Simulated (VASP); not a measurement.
Wanted: the native input for a VASP 6.6.1 run.

| Property | Result |
| --- | --- |
| Task | single point |
| Functional | LDA |
| Potentials or basis | VASP PAW LDA potentials, release 64 (Zn, F) |
| Cutoff | 600 eV |
| k mesh | 8 × 8 × 8 |
| Occupations | gaussian, width 0.01 eV |
| Spin | no spin polarisation |
| Dipole correction | no |
| Further INCAR settings | ALGO = Normal; EDIFF = 1e-06; NBANDS = 20 |

The structure of ZnF2 lies in POSCAR:

```
ZnF2
1.0
    0.0000000000      2.4926535274      2.4926535274
    2.4926535274      0.0000000000      2.4926535274
    2.4926535274      2.4926535274      0.0000000000
Zn F
1 2
Direct
    0.0000000000      0.0000000000      0.0000000000
    0.2500000000      0.2500000000      0.2500000000
    0.7500000000      0.7500000000      0.7500000000
```

One way to write it, as run:

INCAR

```
  PREC = Accurate
  ENCUT = 600
  EDIFF = 1E-6
  ISMEAR = 0
  SIGMA = 0.01
  LREAL = F
  LASPH = T
  NELM = 120
  ALGO = Normal
  ISIF = 2
  LWAVE = F
  LCHARG = F
  NBANDS = 20
  GGA_COMPAT = F
```

KPOINTS

```
regular mesh
0
Gamma
  8 8 8
```

Potentials or basis: VASP PAW LDA potentials, release 64 (Zn, F).

Launch:

```bash
$ cat potpaw_LDA.64/Zn/POTCAR potpaw_LDA.64/F/POTCAR > POTCAR
$ mpirun -np 1 vasp_std > vasp.out
```

Results of the run:

```yaml
Pressure: -5.9 GPa
Band_gap_on_the_k_mesh: 3.30 eV (least direct gap 4.01 eV)
```

Caveat: the cell stands under tension; the structure was generated, so it needn't be the stable form of ZnF2.

Run time: 13 s on 1 thread of Intel(R) Xeon(R) Platinum 8488C (Sapphire Rapids) (shared host), peak memory 0.15 GiB.
